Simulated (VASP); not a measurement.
# MnO2: single point with LDA

MnO2:

```xyz
3
Lattice="2.6069 0.0000 0.0000 -1.3034 2.2576 0.0000 0.0000 0.0000 4.1991" Properties=species:S:1:pos:R:3 pbc="T T T"
Mn    0.0000    0.0000    2.0996
O     1.3034    0.7525    1.2333
O     0.0000    1.5051    2.9658
```

```json
{
 "Program": "VASP 6.6.1",
 "Task": "single point",
 "Functional": "LDA",
 "Potentials or basis": "VASP PAW LDA potentials, release 64 (Mn_pv, O)",
 "Cutoff": "520 eV",
 "k mesh": "11 × 11 × 6",
 "Occupations": "fermi-dirac, width 0.03 eV",
 "Spin": "no spin polarisation"
}
```

The pressure is 74.0 GPa and the largest force is 4.989 eV/Å. The band gap on the k mesh is zero (an odd number of electrons rules out a gap without spin polarisation).

Forces in eV/Å, atoms in the order of the input:
```
Mn   0.000  0.000  0.000
O    0.000  0.000 -4.989
O    0.000  0.000  4.989
```

Stress tensor (GPa, compression positive):
```
82.83  0.00  0.00
 0.00 82.83  0.00
 0.00  0.00 56.48
```

Levels at points of the mesh, in eV from the Fermi level:
| k point | band 11 | band 12 | band 13 | band 14 | band 15 | band 16 |
| --- | --- | --- | --- | --- | --- | --- |
| (0.00, 0.00, 0.00) | -2.43 | -1.37 | -1.37 | 1.20 | 4.58 | 4.58 |
| (0.00, 0.00, 0.50) | -2.50 | -1.38 | -1.38 | 1.66 | 4.68 | 4.68 |

Run time: 27 s on 1 thread of AMD EPYC 7R13 Processor (Zen 3) (shared host), peak memory 0.12 GiB.

Caveat: the cell stands under pressure; an odd number of electrons without spin polarisation forces a metal; a magnetic or distorted state may lie lower; the run has no spin polarisation; semilocal functionals often make such compounds metallic where correlation or magnetic order opens a gap, which also shifts bond lengths. With open d or f shells a metallic result of LDA can be an artefact of self-interaction; +U or a hybrid may open a gap.
